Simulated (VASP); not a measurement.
# Zr in VASP: single point with PBE

Aim: the single point of Zr with PBE.

Program: VASP 6.6.1. These are calculated values, not measurements. Logs are shortened: lines on timing, memory, paths and dates and some standing lists are left out, and cuts for length are marked.

**1. The cell of the first run**

The cell holds a wire or tube with vacuum around it, 4 atoms: a = 12.000 Å, b = 9.300 Å, c = 5.738 Å, α = 90.00°, β = 90.00°, γ = 90.00°.

**2. Single point, PBE, collinear spin**

The input, INCAR:

```
SYSTEM = Zr
PREC = Accurate
ENCUT = 520
EDIFF = 1E-6
ISMEAR = 0
SIGMA = 0.05
LREAL = .FALSE.
LASPH = .TRUE.
NELM = 150
ALGO = Normal
ISIF = 2
LWAVE = .FALSE.
LCHARG = .FALSE.
ISPIN = 2
MAGMOM = 1.5 1.5 1.5 1.5
LORBIT = 11
LMAXMIX = 4
GGA = PE
NBANDS = 36
```

The input, KPOINTS:

```
regular mesh
0
G
  1 1 11
  0 0 0
```

The input, POSCAR:

```
Zr
1.0
   12.0000000000      0.0000000000      0.0000000000
    0.0000000000      9.3000000000      0.0000000000
    0.0000000000      0.0000000000      5.7384705182
Zr
4
Direct
    0.3744709574      0.5000000000      0.0000000000
    0.3744709574      0.5000000000      0.5000000000
    0.6255290426      0.5000000000      0.0000000000
    0.6255290426      0.5000000000      0.5000000000
```

Potentials or basis: VASP PAW PBE potentials, release 64 (Zr_sv).

Started as:

```bash
cat potpaw_PBE.64/Zr_sv/POTCAR > POTCAR
mpirun -np 1 vasp_std > vasp.out
```

OUTCAR:

```text
SYSTEM = Zr
   PREC = Accurate
   ENCUT = 520
   EDIFF = 1E-6
   ISMEAR = 0
   LREAL = .FALSE.
   LASPH = .TRUE.
   NELM = 150
   ISIF = 2
   ISPIN = 2
   LORBIT = 11
   GGA = PE

 ion  position               nearest neighbor table
   1  0.374  0.500  0.000-   2 2.87   2 2.87   3 3.01
   2  0.374  0.500  0.500-   1 2.87   1 2.87   4 3.01
   3  0.626  0.500  0.000-   4 2.87   4 2.87   1 3.01
   4  0.626  0.500  0.500-   3 2.87   3 2.87   2 3.01

  LATTYP: Found a simple orthorhombic cell.
 ALAT       =     5.7384705182
 B/A-ratio  =     1.6206408956
 C/A-ratio  =     2.0911495427

  Lattice vectors:

 A1 = (   0.0000000000,   0.0000000000,  -5.7384705182)
 A2 = (   0.0000000000,   9.3000000000,   0.0000000000)
 A3 = (  12.0000000000,   0.0000000000,   0.0000000000)

Analysis of symmetry for initial positions (statically):
=====================================================================
 Subroutine PRICEL returns following result:

  LATTYP: Found a simple orthorhombic cell.
 ALAT       =     2.8692352591
 B/A-ratio  =     3.2412817912
 C/A-ratio  =     4.1822990854

  Lattice vectors:

 A1 = (   0.0000000000,   0.0000000000,  -2.8692352591)
 A2 = (   0.0000000000,   9.3000000000,   0.0000000000)
 A3 = (  12.0000000000,   0.0000000000,   0.0000000000)

   2 primitive cells build up your supercell.

 Routine SETGRP: Setting up the symmetry group for a
 simple orthorhombic supercell.

 Subroutine GETGRP returns: Found  8 space group operations
 (whereof  8 operations were pure point group operations)
 out of a pool of  8 trial point group operations.

The static configuration has the point symmetry D_2h.

Analysis of symmetry for dynamics (positions and initial velocities):
=====================================================================
 Subroutine PRICEL returns following result:

  LATTYP: Found a simple orthorhombic cell.
 ALAT       =     2.8692352591
 B/A-ratio  =     3.2412817912
 C/A-ratio  =     4.1822990854

  Lattice vectors:

 A1 = (   0.0000000000,   0.0000000000,  -2.8692352591)
 A2 = (   0.0000000000,   9.3000000000,   0.0000000000)
 A3 = (  12.0000000000,   0.0000000000,   0.0000000000)

   2 primitive cells build up your supercell.

 Routine SETGRP: Setting up the symmetry group for a
 simple orthorhombic supercell.

 Subroutine GETGRP returns: Found  8 space group operations
 (whereof  8 operations were pure point group operations)
 out of a pool of  8 trial point group operations.

The dynamic configuration has the point symmetry D_2h.

Analysis of structural, dynamic, and magnetic symmetry:
=====================================================================
 Subroutine PRICEL returns following result:

  LATTYP: Found a simple orthorhombic cell.
 ALAT       =     2.8692352591
 B/A-ratio  =     3.2412817912
 C/A-ratio  =     4.1822990854

  Lattice vectors:

 A1 = (   0.0000000000,   0.0000000000,  -2.8692352591)
 A2 = (   0.0000000000,   9.3000000000,   0.0000000000)
 A3 = (  12.0000000000,   0.0000000000,   0.0000000000)

   2 primitive cells build up your supercell.

 Routine SETGRP: Setting up the symmetry group for a
 simple orthorhombic supercell.

 Subroutine GETGRP returns: Found  8 space group operations
 (whereof  8 operations were pure point group operations)
 out of a pool of  8 trial point group operations.

The overall configuration has the point symmetry D_2h.

 Subroutine INISYM returns: Found  8 space group operations
 (whereof  8 operations are pure point group operations),
 and found     2 'primitive' translations

----------------------------------------------------------------------------------------

                                     Primitive cell

  volume of cell :     320.2067

  direct lattice vectors                    reciprocal lattice vectors
     0.000000000  0.000000000 -2.869235259     0.000000000  0.000000000 -0.348524924
     0.000000000  9.300000000  0.000000000     0.000000000  0.107526882  0.000000000
    12.000000000  0.000000000  0.000000000     0.083333333  0.000000000  0.000000000

  length of vectors
     2.869235259  9.300000000 12.000000000     0.348524924  0.107526882  0.083333333

  position of ions in fractional coordinates (direct lattice)
     0.000000000  0.500000000  0.374470957
     0.000000000  0.500000000  0.625529043

  ion indices of the primitive-cell ions
   primitive index   ion index
                 1           1
                 2           3

----------------------------------------------------------------------------------------

 KPOINTS: regular mesh

Automatic generation of k-mesh.
 Grid dimensions read from file:
 generate k-points for:    1    1   11

 Generating k-lattice:

  Cartesian coordinates                     Fractional coordinates (reciprocal lattice)
     0.083333333  0.000000000  0.000000000     1.000000000  0.000000000  0.000000000
     0.000000000  0.107526882  0.000000000     0.000000000  1.000000000  0.000000000
     0.000000000  0.000000000  0.015842042     0.000000000  0.000000000  0.090909091

  Length of vectors
     0.083333333  0.107526882  0.015842042

  Shift w.r.t. Gamma in fractional coordinates (k-lattice)
     0.000000000  0.000000000  0.000000000

 Subroutine IBZKPT returns following result:
 ===========================================

 Found      6 irreducible k-points:

 Following reciprocal coordinates:
            Coordinates               Weight
  0.000000  0.000000  0.000000      1.000000
  0.000000  0.000000  0.090909      2.000000
  0.000000  0.000000  0.181818      2.000000
  0.000000  0.000000  0.272727      2.000000
  0.000000  0.000000  0.363636      2.000000
  0.000000  0.000000  0.454545      2.000000
   k-points           NKPTS =      6   k-points in BZ     NKDIM =      6   number of bands    NBANDS=     36
   number of dos      NEDOS =    301   number of ions     NIONS =      4
   total plane-waves  NPLWV = 302400
   dimension x,y,z NGX =    90 NGY =   70 NGZ =   48
   dimension x,y,z NGXF=   180 NGYF=  140 NGZF=   96
   ions per type =               4
   NGX,Y,Z   is equivalent  to a cutoff of  12.47, 12.51, 13.91 a.u.
   NGXF,Y,Z  is equivalent  to a cutoff of  24.94, 25.03, 27.81 a.u.
 SYSTEM =  Zr
   PREC   = accura    normal or accurate (medium, high low for compatibility)
   ISTART =      0    job   : 0-new  1-cont  2-samecut
   ICHARG =      2    charge: 1-file 2-atom 10-const
   ISPIN  =      2    spin polarized calculation?
   LNONCOLLINEAR =      F non collinear calculations
   LSORBIT =      F    spin-orbit coupling
   LASPH  =      T    aspherical Exc in radial PAW
   ENCUT  =  520.0 eV  38.22 Ry    6.18 a.u.  22.31 17.29 10.67*2*pi/ulx,y,z
   NELM   =    150;   NELMIN=  2; NELMDL= -5     # of ELM steps
   EDIFF  = 0.1E-05   stopping-criterion for ELM
   LREAL  =      F    real-space projection
   EDIFFG = 0.1E-04   stopping-criterion for IOM
   NSW    =      0    number of steps for IOM
   IBRION =     -1    ionic relax: 0-MD 1-quasi-New 2-CG
   NFREE  =      0    steps in history (QN), initial steepest desc. (CG)
   ISIF   =      2    stress and relaxation
   ISYM   =      2    0-nonsym 1-usesym 2-fastsym
   POTIM  = 0.5000    time-step for ionic-motion
   TEBEG  =    0.0;   TEEND  =   0.0 temperature during run
   PSTRESS=    0.0 pullay stress
   NELECT =      48.0000    total number of electrons
   NUPDOWN=      -1.0000    fix difference up-down
   EMIN   =  10.00;   EMAX   =-10.00  energy-range for DOS
   EFERMI =   0.00;   METHOD = LEGACY
   ISMEAR =     0;   SIGMA  =   0.05  broadening in eV -4-tet -1-fermi 0-gaus
   EFERMI_NEDOS =   21; number of points for ismear=-14 and -15
   IALGO  =     38    algorithm
   IMIX   =      4    mixing-type and parameters
     AMIX     =   0.40;   BMIX     =  1.00
     AMIX_MAG =   1.60;   BMIX_MAG =  1.00
  volume/ion in A,a.u.               =     160.10      1080.43
  Fermi-wavevector in a.u.,A,eV,Ry     =   0.690243  1.304369  6.482291  0.476435
  Thomas-Fermi vector in A             =   1.771556
   LORBIT       =     11    0 simple, 1 ext, 2 COOP (PROOUT), +10 PAW based schemes
   GGA     = PE    functional components
   LHFCALC =     F    Hartree Fock is set to
   AEXX    =    0.0000 exact exchange contribution
   IVDW    =     0    specifies the selected vdW correction
   LEPSILON=     F    determine dielectric tensor
   LRPA    =     F    only Hartree local field effects (RPA)
 spin polarized calculation
 Gauss-broadening in eV      SIGMA  =   0.05
  energy-cutoff  :      520.00
  volume of cell :      640.41
 maximum number of plane-waves:     17297
 NGX is ok and might be reduce to    90

 number of electron      47.9999998 magnetization       4.2171241

 Free energy of the ion-electron system (eV)
  ---------------------------------------------------
  ext. energy  EPLUGINS =         0.00000000
  ---------------------------------------------------
  free energy    TOTEN  =       -21.57436241 eV

  energy without entropy =      -21.56975029  energy(sigma->0) =      -21.57205635

 E-fermi :  -1.5205     XC(G=0):  -3.2755

 val. band max:       -1.5686339281   @ k =   0.0000   0.0000   0.1818
 cond. band min:      -1.4922517516   @ k =   0.0000   0.0000   0.3636
 fundamental gap:      0.0763821765
 Fermi energy:        -1.5204768031

 spin component 1

 k-point     1 :       0.0000    0.0000    0.0000
  band No.  band energies     occupation
      1     -50.9278      1.00000
      2     -50.8806      1.00000
      3     -50.7712      1.00000
      4     -50.7259      1.00000
      5     -29.3595      1.00000
      6     -29.3006      1.00000
[... 28 lines left out ...]
     35       0.7586      0.00000
     36       0.8182      0.00000

 k-point     2 :       0.0000    0.0000    0.0909
  band No.  band energies     occupation
      1     -50.9247      1.00000
      2     -50.8775      1.00000
      3     -50.7745      1.00000
      4     -50.7291      1.00000
      5     -29.3358      1.00000
      6     -29.2772      1.00000
[... 28 lines left out ...]
     35       0.7322      0.00000
     36       0.8324      0.00000
[... 115 lines left out ...]
     35       0.0288      0.00000
     36       0.5070      0.00000

 k-point     6 :       0.0000    0.0000    0.4545
  band No.  band energies     occupation
      1     -50.8614      1.00000
      2     -50.8392      1.00000
      3     -50.8150      1.00000
      4     -50.7930      1.00000
      5     -29.1786      1.00000
      6     -29.1549      1.00000
[... 28 lines left out ...]
     35      -0.4014      0.00000
     36       0.1809      0.00000
 Fermi energy:        -1.5204768031

 spin component 2

 k-point     1 :       0.0000    0.0000    0.0000
  band No.  band energies     occupation
      1     -50.5925      1.00000
      2     -50.5485      1.00000
      3     -50.4377      1.00000
      4     -50.3956      1.00000
      5     -28.9719      1.00000
      6     -28.9136      1.00000
[... 28 lines left out ...]
     35       1.1609      0.00000
     36       1.4589      0.00000

 k-point     2 :       0.0000    0.0000    0.0909
  band No.  band energies     occupation
      1     -50.5895      1.00000
      2     -50.5455      1.00000
      3     -50.4409      1.00000
      4     -50.3988      1.00000
      5     -28.9483      1.00000
      6     -28.8904      1.00000
[... 28 lines left out ...]
     35       1.1362      0.00000
     36       1.4616      0.00000
[... 115 lines left out ...]
     35       0.5632      0.00000
     36       0.8515      0.00000

 k-point     6 :       0.0000    0.0000    0.4545
  band No.  band energies     occupation
      1     -50.5269      1.00000
      2     -50.5049      1.00000
      3     -50.4837      1.00000
      4     -50.4619      1.00000
      5     -28.7427      1.00000
      6     -28.7211      1.00000
[... 28 lines left out ...]
     35       0.3076      0.00000
     36       0.6491      0.00000

------------------------ aborting loop because EDIFF is reached ----------------------------------------

  FORCE on cell =-STRESS in cart. coord.  units (eV):
  Direction    XX          YY          ZZ          XY          YZ          ZX
  --------------------------------------------------------------------------------------
  -------------------------------------------------------------------------------------
  Total       -4.8470930     -0.1651069     -8.6129880      0.0000000      0.0000000      0.0000000
  in kB      -12.1263914     -0.4130622    -21.5478565      0.0000000      0.0000000      0.0000000
  external PRESSURE =     -11.3624367 kB  Pullay stress =       0.0000000 kB

 VOLUME and BASIS-vectors are now :
 -----------------------------------------------------------------------------
  energy-cutoff  :      520.00
  volume of cell :      640.41
      direct lattice vectors                 reciprocal lattice vectors
    12.000000000  0.000000000  0.000000000     0.083333333  0.000000000  0.000000000
     0.000000000  9.300000000  0.000000000     0.000000000  0.107526882  0.000000000
     0.000000000  0.000000000  5.738470518     0.000000000  0.000000000  0.174262462

 POSITION                                       TOTAL-FORCE (eV/Angst)
 -----------------------------------------------------------------------------------
      4.49365      4.65000      0.00000         0.813968     -0.000000      0.000000
      4.49365      4.65000      2.86924         0.813968      0.000000     -0.000000
      7.50635      4.65000      0.00000        -0.813968     -0.000000      0.000000
      7.50635      4.65000      2.86924        -0.813968     -0.000000      0.000000
 -----------------------------------------------------------------------------------
    total drift:                                0.000000      0.000000      0.000000

  FREE ENERGIE OF THE ION-ELECTRON SYSTEM (eV)
  ---------------------------------------------------
  free  energy   TOTEN  =       -21.5743624068 eV

  energy  without entropy=      -21.5697502912  energy(sigma->0) =      -21.57205635

 total charge

# of ion       s       p       d       tot
------------------------------------------
    1        2.229   5.893   1.722   9.844
    2        2.229   5.893   1.722   9.844
    3        2.229   5.893   1.722   9.844
    4        2.229   5.893   1.722   9.844
--------------------------------------------------
tot          8.915  23.571   6.889  39.375

 magnetization (x)

# of ion       s       p       d       tot
------------------------------------------
    1        0.043   0.012   0.500   0.555
    2        0.043   0.012   0.500   0.555
    3        0.043   0.012   0.500   0.555
    4        0.043   0.012   0.500   0.555
--------------------------------------------------
tot          0.171   0.048   2.002   2.221
```

It took 6 min on 1 thread of Intel Xeon 6975P-C (Granite Rapids), shared host; peak memory 0.91 GiB.

Results:

```
Free energy                                           : -21.5744 eV
Largest force                                         : 0.814 eV/Å
Net moment                                            : 4.22 μB per cell
Site moments                                          : Zr +0.56 μB
Valence electrons inside the program's atomic spheres : Zr 9.84
```

Forces on the atoms (eV/Å):
```
Zr   0.814  0.000  0.000
Zr   0.814  0.000  0.000
Zr  -0.814  0.000  0.000
Zr  -0.814  0.000  0.000
```
